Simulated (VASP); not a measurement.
The system is SnO2.

```xyz
3
Lattice="3.0233 0.0000 0.0000 0.0000 4.9647 0.0000 0.0000 0.0000 5.9770" Properties=species:S:1:pos:R:3 pbc="T T T"
Sn    1.5116    2.4823    0.0000
O     0.0000    2.4823    4.6364
O     0.0000    2.4823    1.3405
```

- Program: VASP 6.6.1
- Task: relaxation of cell and atoms
- Functional: PBEsol
- Potentials or basis: VASP PAW PBE potentials, release 64 (Sn_d, O)
- Cutoff: 600 eV
- k mesh: 7 × 5 × 4
- Occupations: fermi-dirac, width 0.05 eV
- Spin: no spin polarisation

At the start: pressure -0.9 GPa; volume 29.90 Å³/atom.

Problem. Where does the relaxation end?

Solution. Over 43 steps the energy falls by 9.4 meV/atom and the volume is 36.98 Å³/atom (+23.6 %); space group Pmmm (No. 47, to 0.1 Å) before and after.

The path:
| step | energy change (eV) | largest force (eV/Å) | pressure (GPa) | volume (Å³) |
| --- | --- | --- | --- | --- |
| 1 | 0.0000 | 0.2497 | -0.91 | 89.71 |
| 3 | -0.0055 | 0.0047 | 0.16 | 88.99 |
| 5 | -0.0062 | 0.0247 | 0.17 | 89.27 |
| 7 | -0.0070 | 0.0856 | 0.17 | 89.98 |
| 9 | -0.0101 | 0.0890 | 0.08 | 91.67 |
| 11 | -0.0197 | 0.0961 | -0.22 | 98.57 |
| 13 | -0.0241 | 0.0902 | -0.46 | 105.19 |
| 15 | -0.0265 | 0.0096 | -0.13 | 107.16 |
| 17 | -0.0268 | 0.0308 | -0.02 | 107.79 |
| 19 | -0.0269 | 0.0602 | -0.02 | 107.60 |
| 21 | -0.0271 | 0.0197 | -0.02 | 107.69 |
| 23 | -0.0271 | 0.0028 | 0.04 | 107.62 |
| 25 | -0.0272 | 0.0032 | 0.04 | 107.62 |
| 27 | -0.0273 | 0.0039 | 0.03 | 107.61 |
| 29 | -0.0277 | 0.0063 | 0.03 | 107.58 |
| 31 | -0.0278 | 0.0056 | 0.03 | 107.55 |
| 33 | -0.0279 | 0.0437 | -0.08 | 108.37 |
| 35 | -0.0279 | 0.0418 | -0.08 | 108.45 |
| 37 | -0.0280 | 0.0330 | -0.05 | 108.81 |
| 39 | -0.0283 | 0.0041 | 0.05 | 110.25 |
| 41 | -0.0283 | 0.0026 | 0.00 | 110.83 |
| 43 | -0.0283 | 0.0036 | 0.00 | 110.93 |

Final structure:
```xyz
3
Lattice="3.0022 0.0000 0.0000 0.0000 5.7106 0.0000 0.0000 0.0000 6.4702" Properties=species:S:1:pos:R:3 pbc="T T T"
Sn    1.5011    2.8553    0.0000
O     0.0000    2.8553    5.1362
O     0.0000    2.8553    1.3340
```

Caveat: the volume moved by over 15 % at a fixed basis, so the end points are rough; the PAW data sets were made with another functional, which shifts forces and pressure a little.

Time and hardware: the PBEsol cell relaxation behind this (3 atoms in its input) took 13 min (wall time) on one MPI rank of Intel Xeon (Emerald Rapids). Command: `mpirun -np 1 vasp_std > vasp.out`. The host was shared, so the time is rough.
